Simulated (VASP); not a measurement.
Set up this calculation in VASP 6.6.1, as the native input.

```
Task                   : single point
Functional             : PBEsol
Potentials or basis    : VASP PAW PBE potentials, release 64 (Ti_sv, N)
Cutoff                 : 520 eV
k mesh                 : 20 × 20 × 20
Occupations            : gaussian, width 0.15 eV
Spin                   : collinear spin
Starting moments       : [0.75, 0.0] μB
Fixed moment           : 0.75 μB
Dipole correction      : no
Further INCAR settings : ALGO = Normal; EDIFF = 1e-06; NBANDS = 20
```

The structure of TiN lies in POSCAR:

```
TiN
1.0
    0.0000000000      2.1828557250      2.1828557250
    2.1828557250      0.0000000000      2.1828557250
    2.1828557250      2.1828557250      0.0000000000
Ti N
1 1
Direct
    0.0000000000      0.0000000000      0.0000000000
    0.5000000000      0.5000000000      0.5000000000
```

The input as run:

INCAR

```
PREC = Accurate
ENCUT = 520
EDIFF = 1E-6
ISMEAR = 0
SIGMA = 0.15
LREAL = F
LASPH = T
NELM = 150
ALGO = Normal
ISIF = 2
LWAVE = F
LCHARG = F
ISPIN = 2
MAGMOM = 0.75 0
LORBIT = 11
NUPDOWN = 0.75
LMAXMIX = 4
GGA = PS
NBANDS = 20
```

KPOINTS

```
regular mesh
0
Gamma
  20 20 20
```

Potentials or basis: VASP PAW PBE potentials, release 64 (Ti_sv, N).

The run is started by

```console
$ cat potpaw_PBE.64/Ti_sv/POTCAR potpaw_PBE.64/N/POTCAR > POTCAR
$ mpirun -np 1 vasp_std > vasp.out
```

It gave:

The pressure is -22.4 GPa. The net moment is 0.75 μB per cell. The site moments are Ti +0.58; N +0.03 μB and the valence electrons inside the program's atomic spheres are Ti 10.25; N 3.68.

Caveat: the cell stands under tension; the PAW data sets were made with another functional, which shifts forces and pressure a little; the total moment is fixed, so each spin has its own Fermi level and the state may be an excited one.

It took 2.4 min on 1 thread of AMD EPYC 9R45 96-Core Processor (Zen 5) (shared host), peak memory 0.24 GiB.
